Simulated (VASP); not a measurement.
A run of VASP 6.6.1:

INCAR

```
SYSTEM = GaSb
ALGO = Normal
EDIFF = 1E-6
ENCUT = 520
GGA = PE
ISIF = 2
ISMEAR = 1
LASPH = .TRUE.
LCHARG = .FALSE.
LREAL = .FALSE.
LWAVE = .FALSE.
NBANDS = 16
NELM = 80
PREC = Accurate
SIGMA = 0.02
```

KPOINTS

```
k-points
0
G
  4 4 4
  0 0 0
```

POSCAR

```
GaSb
1.0
    0.0000000000      3.0590000000      3.0590000000
    3.0590000000      0.0000000000      3.0590000000
    3.0590000000      3.0590000000      0.0000000000
Ga Sb
1 1
Direct
    0.0005400000      0.0033200000      0.0072200000
    0.2590027395      0.2319772605      0.2478172605
```

Potentials or basis: VASP PAW PBE potentials, release 64 (Ga_d, Sb).

Run with:

```sh
$ cat potpaw_PBE.64/Ga_d/POTCAR potpaw_PBE.64/Sb/POTCAR > POTCAR
$ mpirun -np 1 vasp_std > vasp.out
```

Hardware: 1 thread of Intel Xeon 8259CL, on a shared host.

Task: Estimate the wall time of this run.

Result: It took 41 s on 1 thread of Intel Xeon 8259CL, on a shared host, peak memory 0.19 GiB. Counts: scf iterations 13, k points 36.
